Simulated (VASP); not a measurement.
Runs of VASP 6.6.1 on CdTe. The structure is that of space group F-43m (No. 216), or close to it. The cells are those of the table. 

```csv
cell,gap on the mesh (eV),pressure (GPa)
"a = 4.664 Å, angles 60.0°, 2 atoms",0.39,-3.1
"a = 4.487 Å, angles 60.0°, 2 atoms",0.75,1.8
"a = 4.392 Å, angles 60.0°, 2 atoms",0.95,5.8
"a = 4.440 Å, angles 60.0°, 2 atoms",(b),3.6
"a = 4.532 Å, angles 60.0°, 2 atoms",(a),0.2
```

Alike in all rows: task single point; level LDA; potentials or basis VASP PAW LDA potentials, release 64 (Cd, Te); no spin polarisation; k mesh 10 × 10 × 10; cutoff (eV) 500; smearing gaussian 0.02 eV.

Question: Estimate the missing entries.

Answer: (a) 0.65; (b) 0.85.

Caveats: spin-orbit coupling is left out, which moves the levels of the heavy elements; semilocal functionals underestimate gaps, and a narrow one can read as zero (at least some runs); the cell stands under pressure (at least some runs); the cell stands under tension (at least some runs).

A k mesh can miss the band edges, and the runs leave out spin-orbit coupling on Cd, Te.

Cost: 5 timed runs behind this (LDA single point; inputs of 2 atoms) took 16 to 67 s of wall time each (median 40 s), on one MPI rank of Intel Xeon (Emerald Rapids) or Intel Xeon 8481C. Launch command: `mpirun -np 1 vasp_std > vasp.out`. The hosts were shared, so the times are rough.
